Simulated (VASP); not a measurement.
A run of VASP 6.6.1 is set up as follows.

The input INCAR:

```
  PREC = Accurate
  ENCUT = 520
  EDIFF = 1E-6
  ISMEAR = 0
  SIGMA = 0.15
  LREAL = False
  LASPH = True
  NELM = 60
  ALGO = Fast
  ISIF = 2
  LWAVE = False
  LCHARG = False
  GGA = PE
  NBANDS = 18
```

The input KPOINTS:

```
regular mesh
0
Gamma
  18 18 18
```

The input POSCAR:

```
TiAl3
1.0
   -1.9226734292      1.9226734292      4.3114047966
    1.9226734292     -1.9226734292      4.3114047966
    1.9226734292      1.9226734292     -4.3114047966
Ti Al
1 3
Direct
    0.0000000000      0.0000000000      0.0000000000
    0.5173957222      0.5173957222      0.0000000000
    0.7500000000      0.2500000000      0.5000000000
    0.2500000000      0.7500000000      0.5000000000
```

Potentials or basis: VASP PAW PBE potentials, release 64 (Ti_sv, Al).

Launch:

```console
$ cat potpaw_PBE.64/Ti_sv/POTCAR potpaw_PBE.64/Al/POTCAR > POTCAR
$ mpirun -np 1 vasp_std > vasp.out
```

Q: What does it give for the pressure?

A: 0.3 GPa.

Q: What does it give for the largest force?

A: 0.593 eV/Å.

Q: Estimate the band gap on the k mesh.

A: Zero (an odd number of electrons rules out a gap without spin polarisation).

Forces on the atoms (eV/Å):
```
Ti   0.000  0.000 -0.035
Al   0.000  0.000 -0.593
Al   0.000  0.000  0.314
Al   0.000  0.000  0.314
```

Caveat: the cell differs from its parent crystal (atom 2 (Al) moved +0.150 Å along Cartesian [0 0 1]).

The PBE single point behind this (4 atoms in its input) took 13 min of wall time on one MPI rank of Intel Xeon 6975P-C (Granite Rapids). The host was shared with other jobs, which can slow a run.
